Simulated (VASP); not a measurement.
Here is a VASP 6.6.1 calculation.

INCAR

```
PREC = Accurate
ENCUT = 500
EDIFF = 1E-6
ISMEAR = 0
SIGMA = 0.1
LREAL = F
LASPH = T
NELM = 120
ALGO = Normal
ISIF = 2
LWAVE = F
LCHARG = F
GGA = PS
NBANDS = 8
ISYM = 0
GGA_COMPAT = F
```

The input KPOINTS:

```
Automatic mesh
0
Gamma
  12 12 17
```

The input POSCAR:

```
Al
1.0
    2.8006929839     -0.0000119428      0.0081790167
   -0.0000119428      2.8006929839      0.0081790167
    1.4063013332      1.4063013332      2.0426370032
Al
1
Direct
    0.0000000000      0.0000000000      0.0000000000
```

Potentials or basis: VASP PAW PBE potentials, release 64 (Al).

Command:

```console
$ cat potpaw_PBE.64/Al/POTCAR > POTCAR
$ mpirun -np 1 vasp_std > vasp.out
```

**Question.** Estimate the band gap on the k mesh.

**Answer.** Zero (an odd number of electrons rules out a gap without spin polarisation).

**Question.** Predict the pressure.

**Answer.** 1.4 GPa.

Stress tensor (GPa, compression positive):
```
2.08 0.12 0.00
0.12 2.08 0.00
0.00 0.00 0.03
```

Caveat: the PAW data sets were made with another functional, which shifts forces and pressure a little.

Time and hardware: the PBEsol single point behind this needed 75 s of wall time on one MPI rank of Intel Xeon 8481C. The host was shared with other jobs.
